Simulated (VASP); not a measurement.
Runs of VASP 6.6.1 on KF. The structure is that of space group I4/mmm (No. 139), or close to it. The cells are those of the table. 

```csv
cell,gap on the mesh (eV),pressure (GPa)
"a = 4.131, b = 4.100, c = 3.800 Å, angles 62.9, 62.1, 55.0°, 2 atoms",(a),-1.7
"a = 3.906, b = 4.040, c = 3.970 Å, angles 58.4, 61.7, 59.9°, 2 atoms",5.42,(c)
"a = 3.980, b = 4.012, c = 3.867 Å, angles 60.6, 61.5, 57.9°, 2 atoms",5.49,-1.9
"a = 3.980, b = 4.111, c = 3.970 Å, angles 59.0, 62.3, 58.7°, 2 atoms",5.26,-2.7
"a = 3.980, b = 4.078, c = 3.935 Å, angles 59.5, 62.0, 58.5°, 2 atoms",(d),-2.5
"a = 4.055, b = 4.023, c = 3.800 Å, angles 62.4, 61.5, 56.1°, 2 atoms",5.45,(b)
"a = 3.906, b = 3.972, c = 3.901 Å, angles 59.5, 61.2, 59.4°, 2 atoms",5.58,-1.7
"a = 3.906, b = 4.006, c = 3.935 Å, angles 58.9, 61.4, 59.6°, 2 atoms",5.50,-2.0
```

Alike in all rows: task single point; level PBE; potentials or basis VASP PAW PBE potentials, release 64 (K_sv, F); no spin polarisation; k mesh 8 × 8 × 8; cutoff (eV) 520; smearing gaussian 0.05 eV.

Fill in the values left out.

(a) 5.30; (b) -1.4; (c) -2.2; (d) 5.33.

A k mesh can miss the band edges.

Timing: 8 timed runs behind this (PBE single point; inputs of 2 atoms) took 34 s to 1.8 min of wall time each (median 73 s), on one MPI rank of Intel Xeon 6975P-C (Granite Rapids) or Intel Xeon Platinum 8259CL (Skylake/Cascade Lake). Launch command: `mpirun -np 1 vasp_std > vasp.out`. The hosts were shared with other jobs, which can slow a run.
